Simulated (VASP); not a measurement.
# ZnO (P6_3mc) in VASP: further runs

ZnO is run at these levels: PBE; tasks: single point.

Program: VASP 6.6.1. These are calculated values, not measurements. Logs are shortened: lines on timing, memory, paths and dates and some standing lists are left out, and cuts for length are marked.

### 1 The cell of the first run

The structure is hexagonal, space group P6_3mc (No. 186). The conventional cell has a = 3.183 Å, b = 3.183 Å, c = 5.098 Å, α = 90.00°, β = 90.00°, γ = 120.00°. Zn (site symmetry 3m) has 4 O at 1.94 Å within 2.6 Å. Within 2.6 Å of O (site symmetry 3m) lie 4 Zn at 1.94 Å.

### 2 Single point, PBE (11.18 Å³/atom)

File INCAR:

```
  ALGO = Normal
  EDIFF = 1E-6
  ENCUT = 600
  GGA = PE
  GGA_COMPAT = F
  ISIF = 2
  ISMEAR = -1
  LASPH = T
  LCHARG = T
  LELF = T
  LREAL = F
  LVHAR = T
  LWAVE = F
  NBANDS = 26
  NELM = 120
  PREC = Accurate
  SIGMA = 0.02
```

File KPOINTS:

```
k-points
0
Gamma
  11 11 6
```

File POSCAR:

```
ZnO
1.0
    3.1830671017      0.0000000000      0.0000000000
   -1.5915335508      2.7566169720      0.0000000000
    0.0000000000      0.0000000000      5.0975701925
Zn O
2 2
Direct
    0.3333333333      0.6666666667      0.0004799578
    0.6666666667      0.3333333333      0.5004799578
    0.3333333333      0.6666666667      0.3816200422
    0.6666666667      0.3333333333      0.8816200422
```

Potentials or basis: VASP PAW PBE potentials, release 64 (Zn, O).

The run is started by

```
cat potpaw_PBE.64/Zn/POTCAR potpaw_PBE.64/O/POTCAR > POTCAR
mpirun -np 1 vasp_std > vasp.out
```

OUTCAR:

```text
EDIFF = 1E-6
   ENCUT = 600
   GGA = PE
   ISIF = 2
   ISMEAR = -1
   LASPH = T
   LREAL = F
   NELM = 120
   PREC = Accurate

 ion  position               nearest neighbor table
   1  0.333  0.667  0.000-   4 1.94   4 1.94   4 1.94   3 1.94
   2  0.667  0.333  0.500-   3 1.94   3 1.94   3 1.94   4 1.94
   3  0.333  0.667  0.382-   2 1.94   2 1.94   2 1.94   1 1.94
   4  0.667  0.333  0.882-   1 1.94   1 1.94   1 1.94   2 1.94

  LATTYP: Found a hexagonal cell.
 ALAT       =     3.1830671017
 C/A-ratio  =     1.6014648858

  Lattice vectors:

 A1 = (   3.1830671017,   0.0000000000,   0.0000000000)
 A2 = (  -1.5915335508,   2.7566169720,   0.0000000000)
 A3 = (   0.0000000000,   0.0000000000,   5.0975701925)

Analysis of symmetry for initial positions (statically):
=====================================================================
 Subroutine PRICEL returns:
 Original cell was already a primitive cell.

 Routine SETGRP: Setting up the symmetry group for a
 hexagonal supercell.

 Subroutine GETGRP returns: Found 12 space group operations
 (whereof  6 operations were pure point group operations)
 out of a pool of 24 trial point group operations.

The static configuration has the point symmetry C_3v.
 The point group associated with its full space group is C_6v.

Analysis of symmetry for dynamics (positions and initial velocities):
=====================================================================
 Subroutine PRICEL returns:
 Original cell was already a primitive cell.

 Routine SETGRP: Setting up the symmetry group for a
 hexagonal supercell.

 Subroutine GETGRP returns: Found 12 space group operations
 (whereof  6 operations were pure point group operations)
 out of a pool of 24 trial point group operations.

The dynamic configuration has the point symmetry C_3v.
 The point group associated with its full space group is C_6v.

 Subroutine INISYM returns: Found 12 space group operations
 (whereof  6 operations are pure point group operations),
 and found     1 'primitive' translations

----------------------------------------------------------------------------------------

                                     Primitive cell

  volume of cell :      44.7286

  direct lattice vectors                    reciprocal lattice vectors
     3.183067102  0.000000000  0.000000000     0.314162400  0.181381746  0.000000000
    -1.591533551  2.756616972  0.000000000     0.000000000  0.362763492  0.000000000
     0.000000000  0.000000000  5.097570193     0.000000000  0.000000000  0.196171894

  length of vectors
     3.183067102  3.183067102  5.097570193     0.362763492  0.362763492  0.196171894

  position of ions in fractional coordinates (direct lattice)
     0.333333333  0.666666667  0.000479958
     0.666666667  0.333333333  0.500479958
     0.333333333  0.666666667  0.381620042
     0.666666667  0.333333333  0.881620042

  ion indices of the primitive-cell ions
   primitive index   ion index
                 1           1
                 2           2
                 3           3
                 4           4

----------------------------------------------------------------------------------------

 KPOINTS: k-points

Automatic generation of k-mesh.
 Grid dimensions read from file:
 generate k-points for:   11   11    6

 Generating k-lattice:

  Cartesian coordinates                     Fractional coordinates (reciprocal lattice)
     0.028560218  0.016489250  0.000000000     0.090909091  0.000000000  0.000000000
     0.000000000  0.032978499  0.000000000     0.000000000  0.090909091  0.000000000
     0.000000000  0.000000000  0.032695316     0.000000000  0.000000000  0.166666667

  Length of vectors
     0.032978499  0.032978499  0.032695316

  Shift w.r.t. Gamma in fractional coordinates (k-lattice)
     0.000000000  0.000000000  0.000000000

 Subroutine IBZKPT returns following result:
 ===========================================

 Found     64 irreducible k-points:

 Following reciprocal coordinates:
            Coordinates               Weight
  0.000000  0.000000  0.000000      1.000000
  0.090909  0.000000  0.000000      6.000000
  0.181818  0.000000  0.000000      6.000000
  0.272727  0.000000  0.000000      6.000000
  0.363636  0.000000  0.000000      6.000000
  0.454545 -0.000000  0.000000      6.000000
[... 16 lines left out ...]
  0.090909  0.090909  0.166667     12.000000
  0.181818  0.090909  0.166667     24.000000
 [... further k-points ...]
   k-points           NKPTS =     64   k-points in BZ     NKDIM =     64   number of bands    NBANDS=     26
   number of dos      NEDOS =    301   number of ions     NIONS =      4
   total plane-waves  NPLWV =  32928
   dimension x,y,z NGX =    28 NGY =   28 NGZ =   42
   dimension x,y,z NGXF=    56 NGYF=   56 NGZF=   84
   ions per type =               2   2
   NGX,Y,Z   is equivalent  to a cutoff of  14.62, 14.62, 13.70 a.u.
   NGXF,Y,Z  is equivalent  to a cutoff of  29.25, 29.25, 27.39 a.u.
 SYSTEM =  unknown system
   PREC   = accura    normal or accurate (medium, high low for compatibility)
   ISTART =      0    job   : 0-new  1-cont  2-samecut
   ICHARG =      2    charge: 1-file 2-atom 10-const
   ISPIN  =      1    spin polarized calculation?
   LNONCOLLINEAR =      F non collinear calculations
   LSORBIT =      F    spin-orbit coupling
   LASPH  =      T    aspherical Exc in radial PAW
   ENCUT  =  600.0 eV  44.10 Ry    6.64 a.u.   6.36  6.36 10.18*2*pi/ulx,y,z
   NELM   =    120;   NELMIN=  2; NELMDL= -5     # of ELM steps
   EDIFF  = 0.1E-05   stopping-criterion for ELM
   LREAL  =      F    real-space projection
   EDIFFG = 0.1E-04   stopping-criterion for IOM
   NSW    =      0    number of steps for IOM
   IBRION =     -1    ionic relax: 0-MD 1-quasi-New 2-CG
   NFREE  =      0    steps in history (QN), initial steepest desc. (CG)
   ISIF   =      2    stress and relaxation
   ISYM   =      2    0-nonsym 1-usesym 2-fastsym
   POTIM  = 0.5000    time-step for ionic-motion
   TEBEG  =    0.0;   TEEND  =   0.0 temperature during run
   PSTRESS=    0.0 pullay stress
   NELECT =      36.0000    total number of electrons
   NUPDOWN=      -1.0000    fix difference up-down
   EMIN   =  10.00;   EMAX   =-10.00  energy-range for DOS
   EFERMI =   0.00;   METHOD = LEGACY
   ISMEAR =    -1;   SIGMA  =   0.02  broadening in eV -4-tet -1-fermi 0-gaus
   EFERMI_NEDOS =   21; number of points for ismear=-14 and -15
   IALGO  =     38    algorithm
   IMIX   =      4    mixing-type and parameters
     AMIX     =   0.40;   BMIX     =  1.00
     AMIX_MAG =   1.60;   BMIX_MAG =  1.00
  volume/ion in A,a.u.               =      11.18        75.46
  Fermi-wavevector in a.u.,A,eV,Ry     =   1.522815  2.877703 31.551447  2.318966
  Thomas-Fermi vector in A             =   2.631343
   LORBIT       =      0    0 simple, 1 ext, 2 COOP (PROOUT), +10 PAW based schemes
   GGA     = PE    functional components
   LHFCALC =     F    Hartree Fock is set to
   AEXX    =    0.0000 exact exchange contribution
   IVDW    =     0    specifies the selected vdW correction
   LEPSILON=     F    determine dielectric tensor
   LRPA    =     F    only Hartree local field effects (RPA)
 non-spin polarized calculation
  energy-cutoff  :      600.00
  volume of cell :       44.73
 maximum number of plane-waves:      1510
 NGX is ok and might be reduce to    28

 number of electron      35.9999986 magnetization

 Free energy of the ion-electron system (eV)
  ---------------------------------------------------
  ext. energy  EPLUGINS =         0.00000000
  ---------------------------------------------------
  free energy    TOTEN  =       -17.62485475 eV

  energy without entropy =      -17.62485475  energy(sigma->0) =      -17.62485475

 E-fermi :   2.1557     XC(G=0): -11.2475

 val. band max:        1.7928825584   @ k =   0.0000   0.0000   0.0000
 cond. band min:       2.6727366694   @ k =   0.0000   0.0000   0.0000
 fundamental gap:      0.8798541110
 Fermi energy:         2.1556917953

 k-point     1 :       0.0000    0.0000    0.0000
  band No.  band energies     occupation
      1     -16.8282      2.00000
      2     -15.9977      2.00000
      3      -4.3308      2.00000
      4      -4.2393      2.00000
      5      -4.2393      2.00000
      6      -4.1544      2.00000
[... 18 lines left out ...]
     25      16.3260      0.00000
     26      16.3260      0.00000

 k-point     2 :       0.0909    0.0000    0.0000
  band No.  band energies     occupation
      1     -16.7769      2.00000
      2     -15.9751      2.00000
      3      -4.3155      2.00000
      4      -4.2467      2.00000
      5      -4.2093      2.00000
      6      -4.1235      2.00000
[... 18 lines left out ...]
     25      16.4438      0.00000
     26      16.4548      0.00000

 k-point     3 :       0.1818    0.0000    0.0000
  band No.  band energies     occupation
      1     -16.6341      2.00000
      2     -15.9166      2.00000
      3      -4.4561      2.00000
      4      -4.1357      2.00000
      5      -4.1321      2.00000
      6      -4.0595      2.00000
[... 18 lines left out ...]
     25      16.0930      0.00000
     26      16.5553      0.00000

 k-point     4 :       0.2727    0.0000    0.0000
  band No.  band energies     occupation
      1     -16.4324      2.00000
      2     -15.8477      2.00000
      3      -4.5891      2.00000
      4      -4.1870      2.00000
      5      -4.0422      2.00000
      6      -3.9094      2.00000
[... 18 lines left out ...]
     25      15.5606      0.00000
     26      16.3559      0.00000
[... 496 lines left out ...]
      1     -16.0523      2.00000
      2     -15.8097      2.00000
      3      -4.6252      2.00000
      4      -4.4765      2.00000
      5      -3.9178      2.00000
      6      -3.6638      2.00000
[... 18 lines left out ...]
     25      15.4221      0.00000
     26      16.4061      0.00000

 k-point    23 :       0.0909    0.0909    0.1667
  band No.  band energies     occupation
      1     -16.6318      2.00000
      2     -15.9862      2.00000
      3      -4.4235      2.00000
      4      -4.3557      2.00000
      5      -4.1323      2.00000
      6      -4.0980      2.00000
[... 18 lines left out ...]
     25      15.2755      0.00000
     26      16.4606      0.00000

 k-point    24 :       0.1818    0.0909    0.1667
  band No.  band energies     occupation
      1     -16.4651      2.00000
      2     -15.9137      2.00000
      3      -4.5458      2.00000
      4      -4.3330      2.00000
      5      -4.0689      2.00000
      6      -3.9981      2.00000
[... 18 lines left out ...]
     25      15.1787      0.00000
     26      16.7638      0.00000

 [... further k-points ...]

------------------------ aborting loop because EDIFF is reached ----------------------------------------

  FORCE on cell =-STRESS in cart. coord.  units (eV):
  Direction    XX          YY          ZZ          XY          YZ          ZX
  --------------------------------------------------------------------------------------
  -------------------------------------------------------------------------------------
  Total        4.6268632      4.6268632      4.8125001      0.0000000      0.0000000      0.0000000
  in kB      165.7340744    165.7340744    172.3835804      0.0000000      0.0000000      0.0000000
  external PRESSURE =     167.9505764 kB  Pullay stress =       0.0000000 kB

 VOLUME and BASIS-vectors are now :
 -----------------------------------------------------------------------------
  energy-cutoff  :      600.00
  volume of cell :       44.73
      direct lattice vectors                 reciprocal lattice vectors
     3.183067102  0.000000000  0.000000000     0.314162400  0.181381746  0.000000000
    -1.591533551  2.756616972  0.000000000     0.000000000  0.362763492  0.000000000
     0.000000000  0.000000000  5.097570193     0.000000000  0.000000000  0.196171894

 POSITION                                       TOTAL-FORCE (eV/Angst)
 -----------------------------------------------------------------------------------
     -0.00000      1.83774      0.00245         0.000000      0.000000     -0.006993
      1.59153      0.91887      2.55123        -0.000000      0.000000     -0.006993
     -0.00000      1.83774      1.94533        -0.000000      0.000000      0.006993
      1.59153      0.91887      4.49412         0.000000      0.000000      0.006993
 -----------------------------------------------------------------------------------
    total drift:                               -0.000000      0.000000      0.000362

  FREE ENERGIE OF THE ION-ELECTRON SYSTEM (eV)
  ---------------------------------------------------
  free  energy   TOTEN  =       -17.6248547514 eV

  energy  without entropy=      -17.6248547513  energy(sigma->0) =      -17.62485475
```

It took 2.2 min on 1 thread of AMD EPYC 7R43 (Zen 3), shared host; peak memory 0.19 GiB.

What came out:

```
Free energy            : -17.6249 eV
Pressure               : 16.8 GPa
Largest force          : 0.007 eV/Å
Band gap on the k mesh : 0.88 eV
```

Forces on the atoms (eV/Å):
```
Zn   0.000  0.000 -0.007
Zn   0.000  0.000 -0.007
O    0.000  0.000  0.007
O    0.000  0.000  0.007
```

Caveat: the cell stands under pressure.

### 3 Single point, PBE (11.42 Å³/atom)

This run uses another cell than the first one, of 11.42 Å³/atom.

File INCAR:

```
ALGO     = Normal         # electronic algorithm
EDIFF    = 1E-6           # SCF threshold, eV
ENCUT    = 600            # plane-wave cutoff, eV
GGA      = PE             # functional
GGA_COMPAT= F            
ISIF     = 2              # what is computed and relaxed
ISMEAR   = -1             # smearing method
LASPH    = T              # aspherical terms in the spheres
LCHARG   = F              # write CHGCAR
LREAL    = F              # projectors in reciprocal space
LWAVE    = F              # write WAVECAR
NBANDS   = 26             # bands
NELM     = 120            # most SCF steps
PREC     = Accurate       # precision mode
SIGMA    = 0.02           # smearing width, eV
```

KPOINTS is that of step 2.

File POSCAR:

```
ZnO
1.0
    3.2054838058      0.0000000000      0.0000000000
   -1.6027419029      2.7760304072      0.0000000000
    0.0000000000      0.0000000000      5.1334697570
Zn O
2 2
Direct
    0.3333333333      0.6666666667      0.0004799578
    0.6666666667      0.3333333333      0.5004799578
    0.3333333333      0.6666666667      0.3816200422
    0.6666666667      0.3333333333      0.8816200422
```

Potentials or basis: VASP PAW PBE potentials, release 64 (Zn, O).

The run is started by

```
cat potpaw_PBE.64/Zn/POTCAR potpaw_PBE.64/O/POTCAR > POTCAR
mpirun -np 1 vasp_std > vasp.out
```

Run time: 1.9 min. Hardware: 1 thread of AMD EPYC 7R43 (Zen 3), shared host; peak memory 0.18 GiB.

It converged, with:

- Free energy: -17.7142 eV
- Pressure: 12.8 GPa
- Largest force: 0.005 eV/Å
- Band gap on the k mesh: 0.85 eV

Forces in eV/Å, atoms in the order of the input:
```
Zn   0.000  0.000 -0.005
Zn   0.000  0.000 -0.005
O    0.000  0.000  0.005
O    0.000  0.000  0.005
```

Stress tensor (GPa, compression positive):
```
12.52  0.00  0.00
 0.00 12.52  0.00
 0.00  0.00 13.22
```

Levels at points of the mesh, in eV from the valence-band top:
```tsv
k point	band 14	band 15	band 16	band 17	band 18	band 19	band 20	band 21	band 22	band 23
(0.00, 0.00, 0.00)	-0.84	-0.84	-0.10	0.00	0.00	0.85	5.35	8.39	13.05	13.05
(0.00, 0.00, 0.50)	-2.26	-0.42	-0.42	-0.42	-0.42	3.56	3.56	10.27	10.27	13.34
```

Caveat: the cell stands under pressure.

### 4 Single point, PBE (z stretched by -3 %, then relaxed in part)

File INCAR:

```
SYSTEM = ZnO
PREC     = Accurate       ! precision mode
ENCUT    = 600            ! plane-wave cutoff, eV
EDIFF    = 1E-6           ! SCF threshold, eV
ISMEAR   = -1             ! smearing method
SIGMA    = 0.02           ! smearing width, eV
LREAL    = .FALSE.        ! projectors in reciprocal space
LASPH    = .TRUE.         ! aspherical terms in the spheres
NELM     = 120            ! most SCF steps
ALGO     = Normal         ! electronic algorithm
ISIF     = 2              ! what is computed and relaxed
LWAVE    = .FALSE.        ! write WAVECAR
LCHARG   = .TRUE.         ! write CHGCAR
GGA      = PE             ! functional
LELF     = .TRUE.         ! ELF
LVHAR    = .TRUE.       
NBANDS   = 26             ! bands
GGA_COMPAT= .FALSE.
```

File KPOINTS:

```
regular mesh
0
G
  11 11 6
  0 0 0
```

File POSCAR:

```
ZnO
1.0
    3.2494000000      0.0000000000      0.0000000000
   -1.6247000000      2.8140629471      0.0000000000
    0.0000000000      0.0000000000      5.0476860000
Zn O
2 2
Direct
    0.3333333333      0.6666666667     -0.0038796746
    0.6666666667      0.3333333333      0.4961203254
    0.3333333333      0.6666666667      0.3859796746
    0.6666666667      0.3333333333      0.8859796746
```

The run is started by

```
cat potpaw_PBE.64/Zn/POTCAR potpaw_PBE.64/O/POTCAR > POTCAR
mpirun -np 1 vasp_std > vasp.out
```

It took 1.9 min on 1 thread of AMD EPYC 7R43 (Zen 3), shared host; peak memory 0.19 GiB.

The run converged. Its results:

```
Free energy            : -17.7392 eV
Pressure               : 10.7 GPa
Largest force          : 0.022 eV/Å
Band gap on the k mesh : 0.87 eV
```

Forces in eV/Å, atoms in the order of the input:
```
Zn   0.000  0.000 -0.022
Zn   0.000  0.000 -0.022
O    0.000  0.000  0.022
O    0.000  0.000  0.022
```

Stress tensor (GPa, compression positive):
```
 9.56  0.00  0.00
 0.00  9.56  0.00
 0.00  0.00 12.90
```

Levels at points of the mesh, in eV from the valence-band top:
```csv
k point,band 14,band 15,band 16,band 17,band 18,band 19,band 20,band 21,band 22,band 23
"(0.00, 0.00, 0.00)",-0.83,-0.83,-0.11,0.00,0.00,0.87,5.19,8.62,12.72,12.72
"(0.00, 0.00, 0.50)",-2.17,-0.41,-0.41,-0.41,-0.41,3.59,3.59,10.41,10.41,13.00
```

Caveat: the cell differs from its parent crystal (z stretched by -3 %, then relaxed in part); the cell stands under pressure.

(Continued in part 2 of 2.)
